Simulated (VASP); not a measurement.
# Ga3AsP2 (Imm2) in VASP: notebook

The runs below take Ga3AsP2 through single point, with r2SCAN.

Program: VASP 6.6.1. These are calculated values, not measurements. Logs are shortened: lines on timing, memory, paths and dates and some standing lists are left out, and cuts for length are marked.

## (1) The cell of the first run

It takes space group Imm2 (No. 44, orthorhombic). Conventional cell: a = 3.824 Å, b = 11.473 Å, c = 5.409 Å, α = 90.00°, β = 90.00°, γ = 90.00°. Within 3.1 Å of P (site symmetry m) lie 4 Ga at 2.31 to 2.32 Å. Within 3.1 Å of Ga (site symmetry m) lie 3 P at 2.31 to 2.32 Å and 1 As at 2.40 Å. Ga (site symmetry mm2) has 2 P at 2.32 Å and 2 As at 2.38 Å within 3.1 Å. Within 3.1 Å of As (site symmetry mm2) lie 4 Ga at 2.38 to 2.40 Å.

## (2) Single point, r2SCAN (volume changed by -6%)

File POSCAR:

```
Ga3AsP2
1.0
   -1.9121690098      5.7366817872      2.7044116811
    1.9121690098     -5.7366817872      2.7044116811
    1.9121690098      5.7366817872     -2.7044116811
P Ga As
2 3 1
Direct
    0.3329121562      0.0003232283      0.3325889280
    0.6677343003      0.0003232283      0.6674110720
    0.5733769432      0.7443968034      0.8289801399
    0.9154166635      0.7443968034      0.1710198601
    0.2613419862      0.7613419862      0.5000000000
   -0.0007820495     -0.0007820495      0.0000000000
```

File INCAR.step1:

```
SYSTEM = Ga3AsP2
PREC     = Accurate       ! precision mode
ENCUT    = 520            ! plane-wave cutoff, eV
ISMEAR   = 0              ! smearing method
SIGMA    = 0.01           ! smearing width, eV
LREAL    = .False.        ! projectors in reciprocal space
LASPH    = .True.         ! aspherical terms in the spheres
NELM     = 100            ! most SCF steps
NBANDS   = 36             ! bands
GGA      = PE             ! functional
ALGO     = Normal         ! electronic algorithm
EDIFF    = 1E-4           ! SCF threshold, eV
LWAVE    = .True.         ! write WAVECAR
LCHARG   = .False.        ! write CHGCAR
```

File INCAR.step2:

```
SYSTEM = Ga3AsP2
PREC     = Accurate       ! precision mode
ENCUT    = 520            ! plane-wave cutoff, eV
EDIFF    = 1E-6           ! SCF threshold, eV
ISMEAR   = 0              ! smearing method
SIGMA    = 0.01           ! smearing width, eV
LREAL    = .False.        ! projectors in reciprocal space
LASPH    = .True.         ! aspherical terms in the spheres
NELM     = 100            ! most SCF steps
ALGO     = Normal         ! electronic algorithm
ISIF     = 2              ! what is computed and relaxed
LWAVE    = .False.        ! write WAVECAR
LCHARG   = .True.         ! write CHGCAR
METAGGA  = R2SCAN         ! meta-GGA
LMIXTAU  = .True.       
LELF     = .True.         ! ELF
LVHAR    = .True.       
NBANDS   = 36             ! bands
ISTART   = 1
```

File KPOINTS:

```
regular mesh
0
Gamma
  6 6 6
  0 0 0
```

Potentials or basis: VASP PAW PBE potentials, release 64 (P, Ga_d, As).

On the command line:

```bash
$ cat potpaw_PBE.64/P/POTCAR potpaw_PBE.64/Ga_d/POTCAR potpaw_PBE.64/As/POTCAR > POTCAR
$ cp INCAR.step1 INCAR
$ mpirun -np 1 vasp_std > vasp.out
$ cp INCAR.step2 INCAR
$ mpirun -np 1 vasp_std > vasp.out
```

OUTCAR:

```text
SYSTEM = Ga3AsP2
   PREC = Accurate
   ENCUT = 520
   EDIFF = 1E-6
   ISMEAR = 0
   LREAL = .False.
   LASPH = .True.
   NELM = 100
   ISIF = 2
   METAGGA = R2SCAN
   ISTART = 1

 ion  position               nearest neighbor table
   1  0.333  0.000  0.333-   4 2.31   5 2.32   3 2.32   3 2.32
   2  0.668  0.000  0.667-   3 2.31   5 2.32   4 2.32   4 2.32
   3  0.573  0.744  0.829-   2 2.31   1 2.32   1 2.32   6 2.40
   4  0.915  0.744  0.171-   1 2.31   2 2.32   2 2.32   6 2.40
   5  0.261  0.761  0.500-   2 2.32   1 2.32   6 2.38   6 2.38
   6  0.999  0.999  0.000-   5 2.38   5 2.38   4 2.40   3 2.40

  LATTYP: Found a body centered orthorhombic cell.
 ALAT       =     3.8243380196
 B/A-ratio  =     1.4143162384
 C/A-ratio  =     3.0000913924

  Lattice vectors:

 A1 = (  -1.9121690098,   5.7366817872,  -2.7044116811)
 A2 = (   1.9121690098,   5.7366817872,   2.7044116811)
 A3 = (   1.9121690098,  -5.7366817872,  -2.7044116811)

Analysis of symmetry for initial positions (statically):
=====================================================================
 Subroutine PRICEL returns:
 Original cell was already a primitive cell.

 Routine SETGRP: Setting up the symmetry group for a
 body centered orthorhombic supercell.

 Subroutine GETGRP returns: Found  4 space group operations
 (whereof  4 operations were pure point group operations)
 out of a pool of  8 trial point group operations.

The static configuration has the point symmetry C_2v.

Analysis of symmetry for dynamics (positions and initial velocities):
=====================================================================
 Subroutine PRICEL returns:
 Original cell was already a primitive cell.

 Routine SETGRP: Setting up the symmetry group for a
 body centered orthorhombic supercell.

 Subroutine GETGRP returns: Found  4 space group operations
 (whereof  4 operations were pure point group operations)
 out of a pool of  8 trial point group operations.

The dynamic configuration has the point symmetry C_2v.

 Subroutine INISYM returns: Found  4 space group operations
 (whereof  4 operations are pure point group operations),
 and found     1 'primitive' translations

----------------------------------------------------------------------------------------

                                     Primitive cell

  volume of cell :     118.6642

  direct lattice vectors                    reciprocal lattice vectors
    -1.912169010  5.736681787  2.704411681     0.000000000  0.087158399  0.184883094
     1.912169010 -5.736681787  2.704411681     0.261483163  0.000000000  0.184883094
     1.912169010  5.736681787 -2.704411681     0.261483163  0.087158399  0.000000000

  length of vectors
     6.624179254  6.624179254  6.624179254     0.204397517  0.320242413  0.275626615

  position of ions in fractional coordinates (direct lattice)
     0.332912156  0.000323228  0.332588928
     0.667734300  0.000323228  0.667411072
     0.573376943  0.744396803  0.828980140
     0.915416663  0.744396803  0.171019860
     0.261341986  0.761341986  0.500000000
     0.999217950  0.999217950  0.000000000

  ion indices of the primitive-cell ions
   primitive index   ion index
                 1           1
                 2           2
                 3           3
                 4           4
                 5           5
                 6           6

----------------------------------------------------------------------------------------

 KPOINTS: regular mesh

Automatic generation of k-mesh.
 Grid dimensions read from file:
 generate k-points for:    6    6    6

 Generating k-lattice:

  Cartesian coordinates                     Fractional coordinates (reciprocal lattice)
     0.000000000  0.014526400  0.030813849     0.166666667  0.000000000 -0.000000000
     0.043580527  0.000000000  0.030813849     0.000000000  0.166666667 -0.000000000
     0.043580527  0.014526400  0.000000000     0.000000000  0.000000000  0.166666667

  Length of vectors
     0.034066253  0.053373735  0.045937769

  Shift w.r.t. Gamma in fractional coordinates (k-lattice)
     0.000000000  0.000000000  0.000000000

 Subroutine IBZKPT returns following result:
 ===========================================

 Found     46 irreducible k-points:

 Following reciprocal coordinates:
            Coordinates               Weight
  0.000000  0.000000  0.000000      1.000000
  0.166667  0.000000  0.000000      4.000000
  0.333333  0.000000 -0.000000      4.000000
  0.500000 -0.000000  0.000000      2.000000
 -0.000000  0.166667  0.000000      4.000000
  0.166667  0.166667 -0.000000      8.000000
[... 16 lines left out ...]
 -0.166667  0.166667  0.166667      2.000000
  0.166667  0.333333  0.166667      4.000000
 [... further k-points ...]
   k-points           NKPTS =     46   k-points in BZ     NKDIM =     46   number of bands    NBANDS=     36
   number of dos      NEDOS =    301   number of ions     NIONS =      6
   total plane-waves  NPLWV = 125000
   dimension x,y,z NGX =    50 NGY =   50 NGZ =   50
   dimension x,y,z NGXF=   100 NGYF=  100 NGZF=  100
   ions per type =               2   3   1
   NGX,Y,Z   is equivalent  to a cutoff of  12.55, 12.55, 12.55 a.u.
   NGXF,Y,Z  is equivalent  to a cutoff of  25.10, 25.10, 25.10 a.u.
 SYSTEM =  Ga3AsP2
   PREC   = accura    normal or accurate (medium, high low for compatibility)
   ISTART =      1    job   : 0-new  1-cont  2-samecut
   ICHARG =      0    charge: 1-file 2-atom 10-const
   ISPIN  =      1    spin polarized calculation?
   LNONCOLLINEAR =      F non collinear calculations
   LSORBIT =      F    spin-orbit coupling
   LASPH  =      T    aspherical Exc in radial PAW
   ENCUT  =  520.0 eV  38.22 Ry    6.18 a.u.  12.32 12.32 12.32*2*pi/ulx,y,z
   NELM   =    100;   NELMIN=  2; NELMDL=  0     # of ELM steps
   EDIFF  = 0.1E-05   stopping-criterion for ELM
   LREAL  =      F    real-space projection
   EDIFFG = 0.1E-04   stopping-criterion for IOM
   NSW    =      0    number of steps for IOM
   IBRION =     -1    ionic relax: 0-MD 1-quasi-New 2-CG
   NFREE  =      0    steps in history (QN), initial steepest desc. (CG)
   ISIF   =      2    stress and relaxation
   ISYM   =      2    0-nonsym 1-usesym 2-fastsym
   POTIM  = 0.5000    time-step for ionic-motion
   TEBEG  =    0.0;   TEEND  =   0.0 temperature during run
   PSTRESS=    0.0 pullay stress
   NELECT =      54.0000    total number of electrons
   NUPDOWN=      -1.0000    fix difference up-down
   EMIN   =  10.00;   EMAX   =-10.00  energy-range for DOS
   EFERMI =   0.00;   METHOD = LEGACY
   ISMEAR =     0;   SIGMA  =   0.01  broadening in eV -4-tet -1-fermi 0-gaus
   EFERMI_NEDOS =   21; number of points for ismear=-14 and -15
   IALGO  =     38    algorithm
   IMIX   =      4    mixing-type and parameters
     AMIX     =   0.40;   BMIX     =  1.00
     AMIX_MAG =   1.60;   BMIX_MAG =  1.00
  volume/ion in A,a.u.               =      19.78       133.46
  Fermi-wavevector in a.u.,A,eV,Ry     =   1.259214  2.379569 21.573662  1.585619
  Thomas-Fermi vector in A             =   2.392785
   LORBIT       =      0    0 simple, 1 ext, 2 COOP (PROOUT), +10 PAW based schemes
   METAGGA = R2SCAN    functional components
   LHFCALC =     F    Hartree Fock is set to
   AEXX    =    0.0000 exact exchange contribution
   IVDW    =     0    specifies the selected vdW correction
   LEPSILON=     F    determine dielectric tensor
   LRPA    =     F    only Hartree local field effects (RPA)
 non-spin polarized calculation
 Gauss-broadening in eV      SIGMA  =   0.01
  energy-cutoff  :      520.00
  volume of cell :      118.66
 maximum number of plane-waves:      3230
 NGX is ok and might be reduce to    50
   NGX = 25   NGY = 25   NGZ = 25

 number of electron      53.9999999 magnetization

 Free energy of the ion-electron system (eV)
  ---------------------------------------------------
  ext. energy  EPLUGINS =         0.00000000
  ---------------------------------------------------
  free energy    TOTEN  =       -69.81912996 eV

  energy without entropy =      -69.81912996  energy(sigma->0) =      -69.81912996

 E-fermi :   4.9664     XC(G=0): -10.7467

 val. band max:        4.8550992045   @ k =   0.0000   0.0000   0.0000
 cond. band min:       6.5212469586   @ k =   0.5000   0.5000   0.0000
 fundamental gap:      1.6661477541
 Fermi energy:         4.9663719044

 k-point     1 :       0.0000    0.0000    0.0000
  band No.  band energies     occupation
      1     -10.5204      2.00000
      2     -10.5111      2.00000
      3     -10.3905      2.00000
      4     -10.3883      2.00000
      5     -10.3849      2.00000
      6     -10.3368      2.00000
[... 28 lines left out ...]
     35      11.5211      0.00000
     36      12.7020      0.00000

 k-point     2 :       0.1667    0.0000    0.0000
  band No.  band energies     occupation
      1     -10.5195      2.00000
      2     -10.5073      2.00000
      3     -10.4022      2.00000
      4     -10.3860      2.00000
      5     -10.3833      2.00000
      6     -10.3424      2.00000
[... 28 lines left out ...]
     35      10.7092      0.00000
     36      11.5285      0.00000

 k-point     3 :       0.3333    0.0000   -0.0000
  band No.  band energies     occupation
      1     -10.5108      2.00000
      2     -10.5022      2.00000
      3     -10.4389      2.00000
      4     -10.3754      2.00000
      5     -10.3731      2.00000
      6     -10.3540      2.00000
[... 28 lines left out ...]
     35      10.5568      0.00000
     36      10.8125      0.00000

 k-point     4 :       0.5000   -0.0000    0.0000
  band No.  band energies     occupation
      1     -10.5050      2.00000
      2     -10.4922      2.00000
      3     -10.4656      2.00000
      4     -10.3667      2.00000
      5     -10.3657      2.00000
      6     -10.3634      2.00000
[... 28 lines left out ...]
     35      10.8707      0.00000
     36      11.1409      0.00000

 k-point     5 :      -0.0000    0.1667    0.0000
  band No.  band energies     occupation
      1     -10.5183      2.00000
      2     -10.5129      2.00000
      3     -10.4202      2.00000
      4     -10.3790      2.00000
      5     -10.3786      2.00000
      6     -10.3472      2.00000
[... 655 lines left out ...]
 k-point    22 :       0.3333    0.1667    0.1667
  band No.  band energies     occupation
      1     -10.5169      2.00000
      2     -10.5065      2.00000
      3     -10.4817      2.00000
      4     -10.3628      2.00000
      5     -10.3595      2.00000
      6     -10.3514      2.00000
[... 28 lines left out ...]
     35      10.7699      0.00000
     36      11.7960      0.00000

 k-point    23 :      -0.1667    0.1667    0.1667
  band No.  band energies     occupation
      1     -10.5285      2.00000
      2     -10.5264      2.00000
      3     -10.4558      2.00000
      4     -10.3666      2.00000
      5     -10.3615      2.00000
      6     -10.3397      2.00000
[... 28 lines left out ...]
     35      11.1639      0.00000
     36      12.7367      0.00000

 k-point    24 :       0.1667    0.3333    0.1667
  band No.  band energies     occupation
      1     -10.5226      2.00000
      2     -10.5150      2.00000
      3     -10.4900      2.00000
      4     -10.3625      2.00000
      5     -10.3575      2.00000
      6     -10.3427      2.00000
[... 28 lines left out ...]
     35      11.1000      0.00000
     36      11.5940      0.00000

 [... further k-points ...]
[... 5 lines left out ...]
  --------------------------------------------------------------------------------------
  -------------------------------------------------------------------------------------
  Total        4.4136582      4.3374545      4.3272915      0.0000000      0.0000000      0.0000000
  in kB       59.5922044     58.5633194     58.4261012      0.0000000      0.0000000      0.0000000
  external PRESSURE =      58.8605417 kB  Pullay stress =       0.0000000 kB

 VOLUME and BASIS-vectors are now :
 -----------------------------------------------------------------------------
  energy-cutoff  :      520.00
  volume of cell :      118.66
      direct lattice vectors                 reciprocal lattice vectors
    -1.912169010  5.736681787  2.704411681     0.000000000  0.087158399  0.184883094
     1.912169010 -5.736681787  2.704411681     0.261483163  0.000000000  0.184883094
     1.912169010  5.736681787 -2.704411681     0.261483163  0.087158399  0.000000000

 POSITION                                       TOTAL-FORCE (eV/Angst)
 -----------------------------------------------------------------------------------
      0.00000      3.81591      0.00175         0.000000      0.003700      0.017651
      0.00000      7.65745      0.00175        -0.000000     -0.003700      0.017651
      1.91217      3.77451      1.32190        -0.000000     -0.002860     -0.021555
      0.00000      1.96217      4.02631         0.000000      0.002860     -0.021555
      1.91217     -0.00000      1.41355         0.000000      0.000000      0.039237
      0.00000      0.00000      5.40459         0.000000      0.000000     -0.031428
 -----------------------------------------------------------------------------------
    total drift:                               -0.000051     -0.000212     -0.005238

  FREE ENERGIE OF THE ION-ELECTRON SYSTEM (eV)
  ---------------------------------------------------
  free  energy   TOTEN  =       -69.8191299603 eV

  energy  without entropy=      -69.8191299603  energy(sigma->0) =      -69.81912996
```

Wall time 26 min (1 thread of Intel Xeon 6975P-C, shared host); peak memory 0.5 GiB.

What came out:

| Item | Value |
| --- | --- |
| Free energy | -69.8191 eV |
| Pressure | 5.9 GPa |
| Largest force | 0.039 eV/Å |
| Band gap on the k mesh | 1.67 eV, indirect (least direct gap 2.04 eV) |

Forces on the atoms (eV/Å):
```
P    0.000  0.004  0.018
P    0.000 -0.004  0.018
Ga   0.000 -0.003 -0.022
Ga   0.000  0.003 -0.022
Ga   0.000  0.000  0.039
As   0.000  0.000 -0.031
```

Stress tensor (GPa, compression positive):
```
5.96 0.00 0.00
0.00 5.86 0.00
0.00 0.00 5.84
```

Caveat: the PAW data sets were made with another functional, which shifts forces and pressure a little. A k mesh can miss the band edges.

(Part 1 of 2 ends here.)
